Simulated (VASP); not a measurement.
# Zr4MoS2 (an interface model) in VASP: notebook, part 2 of 2

VASP 6.6.1. Earlier steps stand in the parts before.

### Step 3. Single point, PBEsol+D4

Contents of INCAR:

```
PREC = Accurate
ENCUT = 400
EDIFF = 1E-6
ISMEAR = 1
SIGMA = 0.1
LREAL = False
LASPH = True
NELM = 120
ALGO = Normal
ISIF = 2
LWAVE = False
LCHARG = False
LDIPOL = True
IDIPOL = 3
DIPOL = 0.5 0.5 0.503
GGA = PS
IVDW = 13
NBANDS = 46
GGA_COMPAT = False
NELMDL = -8
```

Contents of KPOINTS:

```
regular mesh
0
Gamma
  12 12 1
```

Contents of POSCAR:

```
Zr4MoS2
1.0
    3.1251708047      0.0000000000      0.0000000000
   -1.5625854024      2.7064773081      0.0000000000
    0.0000000000      0.0000000000     27.6569137865
Zr S Mo
4 2 1
Direct
    0.6666666667      0.3333333333      0.2531012699
    0.3333333333      0.6666666667      0.3411691974
    0.6666666667      0.3333333333      0.4365620969
    0.3333333333      0.6666666667      0.5299302962
    0.6666666667      0.3333333333      0.5944385359
    0.6666666667      0.3333333333      0.7107903369
    0.3333333333      0.6666666667      0.6549346029
```

Potentials or basis: VASP PAW PBE potentials, release 64 (Zr_sv, S, Mo_sv).

Command:

```
$ cat potpaw_PBE.64/Zr_sv/POTCAR potpaw_PBE.64/S/POTCAR potpaw_PBE.64/Mo_sv/POTCAR > POTCAR
$ mpirun -np 1 vasp_std > vasp.out
```

OUTCAR:

```text
PREC = Accurate
   ENCUT = 400
   EDIFF = 1E-6
   ISMEAR = 1
   LREAL = False
   LASPH = True
   NELM = 120
   ISIF = 2
   GGA = PS
   IVDW = 13
   NELMDL = -8

 ion  position               nearest neighbor table
   1  0.667  0.333  0.253-   2 3.03   2 3.03   2 3.03
   2  0.333  0.667  0.341-   1 3.03   1 3.03   1 3.03   3 3.20   3 3.20   3 3.20
   3  0.667  0.333  0.437-   4 3.15   4 3.15   4 3.15   2 3.20   2 3.20   2 3.20
   4  0.333  0.667  0.530-   5 2.54   5 2.54   5 2.54   3 3.15   3 3.15   3 3.15   7 3.46
   5  0.667  0.333  0.594-   7 2.46   7 2.46   7 2.46   4 2.54   4 2.54   4 2.54
   6  0.667  0.333  0.711-   7 2.38   7 2.38   7 2.38
   7  0.333  0.667  0.655-   6 2.38   6 2.38   6 2.38   5 2.46   5 2.46   5 2.46   4 3.46

  LATTYP: Found a hexagonal cell.
 ALAT       =     3.1251708047
 C/A-ratio  =     8.8497287076

  Lattice vectors:

 A1 = (   3.1251708047,   0.0000000000,   0.0000000000)
 A2 = (  -1.5625854024,   2.7064773081,   0.0000000000)
 A3 = (   0.0000000000,   0.0000000000,  27.6569137865)

Analysis of symmetry for initial positions (statically):
=====================================================================
 Subroutine PRICEL returns:
 Original cell was already a primitive cell.

 Routine SETGRP: Setting up the symmetry group for a
 hexagonal supercell.

 Subroutine GETGRP returns: Found  6 space group operations
 (whereof  6 operations were pure point group operations)
 out of a pool of 24 trial point group operations.

The static configuration has the point symmetry C_3v.

Analysis of symmetry for dynamics (positions and initial velocities):
=====================================================================
 Subroutine PRICEL returns:
 Original cell was already a primitive cell.

 Routine SETGRP: Setting up the symmetry group for a
 hexagonal supercell.

 Subroutine GETGRP returns: Found  6 space group operations
 (whereof  6 operations were pure point group operations)
 out of a pool of 24 trial point group operations.

The dynamic configuration has the point symmetry C_3v.

 Subroutine INISYM returns: Found  6 space group operations
 (whereof  6 operations are pure point group operations),
 and found     1 'primitive' translations

----------------------------------------------------------------------------------------

                                     Primitive cell

  volume of cell :     233.9278

  direct lattice vectors                    reciprocal lattice vectors
     3.125170805  0.000000000  0.000000000     0.319982511  0.184741989  0.000000000
    -1.562585402  2.706477308  0.000000000     0.000000000  0.369483977  0.000000000
     0.000000000  0.000000000 27.656913786     0.000000000  0.000000000  0.036157324

  length of vectors
     3.125170805  3.125170805 27.656913786     0.369483977  0.369483977  0.036157324

  position of ions in fractional coordinates (direct lattice)
     0.666666667  0.333333333  0.253101270
     0.333333333  0.666666667  0.341169197
     0.666666667  0.333333333  0.436562097
     0.333333333  0.666666667  0.529930296
     0.666666667  0.333333333  0.594438536
     0.666666667  0.333333333  0.710790337
     0.333333333  0.666666667  0.654934603

  ion indices of the primitive-cell ions
   primitive index   ion index
                 1           1
                 2           2
                 3           3
                 4           4
                 5           5
                 6           6
                 7           7
[... 52 lines left out ...]
   dimension x,y,z NGXF=    40 NGYF=   40 NGZF=  360
   ions per type =               4   2   1
   NGX,Y,Z   is equivalent  to a cutoff of  10.64, 10.64, 10.82 a.u.
   NGXF,Y,Z  is equivalent  to a cutoff of  21.28, 21.28, 21.64 a.u.
 SYSTEM =  unknown system
   PREC   = accura    normal or accurate (medium, high low for compatibility)
   ISTART =      0    job   : 0-new  1-cont  2-samecut
   ICHARG =      2    charge: 1-file 2-atom 10-const
   ISPIN  =      1    spin polarized calculation?
   LNONCOLLINEAR =      F non collinear calculations
   LSORBIT =      F    spin-orbit coupling
   LASPH  =      T    aspherical Exc in radial PAW
   ENCUT  =  400.0 eV  29.40 Ry    5.42 a.u.   5.10  5.10 45.10*2*pi/ulx,y,z
   NELM   =    120;   NELMIN=  2; NELMDL= -8     # of ELM steps
   EDIFF  = 0.1E-05   stopping-criterion for ELM
   LREAL  =      F    real-space projection
   EDIFFG = 0.1E-04   stopping-criterion for IOM
   NSW    =      0    number of steps for IOM
   IBRION =     -1    ionic relax: 0-MD 1-quasi-New 2-CG
   NFREE  =      0    steps in history (QN), initial steepest desc. (CG)
   ISIF   =      2    stress and relaxation
   ISYM   =      2    0-nonsym 1-usesym 2-fastsym
   POTIM  = 0.5000    time-step for ionic-motion
   TEBEG  =    0.0;   TEEND  =   0.0 temperature during run
   PSTRESS=    0.0 pullay stress
   NELECT =      74.0000    total number of electrons
   NUPDOWN=      -1.0000    fix difference up-down
   EMIN   =  10.00;   EMAX   =-10.00  energy-range for DOS
   EFERMI =   0.00;   METHOD = LEGACY
   ISMEAR =     1;   SIGMA  =   0.10  broadening in eV -4-tet -1-fermi 0-gaus
   EFERMI_NEDOS =   21; number of points for ismear=-14 and -15
   IALGO  =     38    algorithm
   IMIX   =      4    mixing-type and parameters
     AMIX     =   0.40;   BMIX     =  1.00
     AMIX_MAG =   1.60;   BMIX_MAG =  1.00
  volume/ion in A,a.u.               =      33.42       225.52
  Fermi-wavevector in a.u.,A,eV,Ry     =   1.115471  2.107934 16.929384  1.244275
  Thomas-Fermi vector in A             =   2.252076
   LORBIT       =      0    0 simple, 1 ext, 2 COOP (PROOUT), +10 PAW based schemes
   GGA     = PS    functional components
   LHFCALC =     F    Hartree Fock is set to
   AEXX    =    0.0000 exact exchange contribution
   IVDW    =    13    specifies the selected vdW correction
   LEPSILON=     F    determine dielectric tensor
   LRPA    =     F    only Hartree local field effects (RPA)
 non-spin polarized calculation
 Methfessel and Paxton  Order N= 1 SIGMA  =   0.10
  energy-cutoff  :      400.00
  volume of cell :      233.93
 maximum number of plane-waves:      4275
   NGX = 11   NGY = 11   NGZ = 91

 dipolmoment           0.000000      0.000000     -0.018403 electrons x Angstroem

 number of electron      74.0000007 magnetization

 dipolmoment           0.000000      0.000000      0.016574 electrons x Angstroem

 Free energy of the ion-electron system (eV)
  ---------------------------------------------------
  ext. energy  EPLUGINS =         0.00000000
  ---------------------------------------------------
  free energy    TOTEN  =       -59.11430634 eV

  energy without entropy =      -59.11760446  energy(sigma->0) =      -59.11540571

 E-fermi :   3.6899     XC(G=0):  -7.0989

 val. band max:        3.6877720294   @ k =   0.4167   0.1667   0.0000
 cond. band min:       3.6923432570   @ k =   0.3333   0.3333   0.0000
 fundamental gap:      0.0045712277
 Fermi energy:         3.6898745539

 k-point     1 :       0.0000    0.0000    0.0000
  band No.  band energies     occupation
      1     -58.1621      2.00000
      2     -45.0779      2.00000
      3     -44.8938      2.00000
      4     -44.7402      2.00000
      5     -44.6683      2.00000
      6     -32.4695      2.00000
[... 920 lines left out ...]
     45       5.7770      0.00000
     46       6.8277      0.00000

------------------------ aborting loop because EDIFF is reached ----------------------------------------

 vacuum level on the upper side and lower side of the slab       (xc-potential included)        -0.034        -0.408

  DFT-D4 for vdW energy calculation

  Edisp (eV):   -1.15261

  FORCE on cell =-STRESS in cart. coord.  units (eV):
  Direction    XX          YY          ZZ          XY          YZ          ZX
  --------------------------------------------------------------------------------------
  -------------------------------------------------------------------------------------
  Total       3.50821     3.50821    -0.07307    -0.00000    -0.00000    -0.00000
  in kB      24.02781    24.02781    -0.50047    -0.00000    -0.00000    -0.00000
  external pressure =       15.85 kB  Pullay stress =        0.00 kB

 VOLUME and BASIS-vectors are now :
 -----------------------------------------------------------------------------
  energy-cutoff  :      400.00
  volume of cell :      233.93
      direct lattice vectors                 reciprocal lattice vectors
     3.125170805  0.000000000  0.000000000     0.319982511  0.184741989  0.000000000
    -1.562585402  2.706477308  0.000000000     0.000000000  0.369483977  0.000000000
     0.000000000  0.000000000 27.656913786     0.000000000  0.000000000  0.036157324

 POSITION                                       TOTAL-FORCE (eV/Angst)
 -----------------------------------------------------------------------------------
      1.56259      0.90216      7.00000        -0.000000      0.000000     -0.010257
     -0.00000      1.80432      9.43569        -0.000000      0.000000     -0.001910
      1.56259      0.90216     12.07396        -0.000000      0.000000      0.001252
     -0.00000      1.80432     14.65624         0.000000     -0.000000     -0.025756
      1.56259      0.90216     16.44034        -0.000000      0.000000     -0.003573
      1.56259      0.90216     19.65827        -0.000000      0.000000      0.000524
     -0.00000      1.80432     18.11347         0.000000     -0.000000      0.039720
 -----------------------------------------------------------------------------------
    total drift:                                0.000001     -0.000001      0.000605

  FREE ENERGIE OF THE ION-ELECTRON SYSTEM (eV)
  ---------------------------------------------------
  free  energy   TOTEN  =       -60.2669178862 eV

  energy  without entropy=      -60.2702160052  energy(sigma->0) =      -60.26801726

 vacuum level on the upper side and lower side of the slab         8.200         7.785
```

Run time: 8.7 min. Hardware: 1 thread of Intel Xeon 8481C, shared host; peak memory 0.33 GiB.

Results:

```
Free energy                : -60.2669 eV
Largest force              : 0.040 eV/Å
Band gap on the k mesh     : zero (bands 37 and 38 overlap by 0.86 eV)
Dispersion energy per atom : -0.165 eV
```

Forces on the atoms (eV/Å):
```
Zr   0.000  0.000 -0.010
Zr   0.000  0.000 -0.002
Zr   0.000  0.000  0.001
Zr   0.000  0.000 -0.026
S    0.000  0.000 -0.004
S    0.000  0.000  0.001
Mo   0.000  0.000  0.040
```

Caveat: the PAW data sets were made with another functional, which shifts forces and pressure a little.

The gap in the log of VASP goes by the Fermi energy; the results here count the filled bands.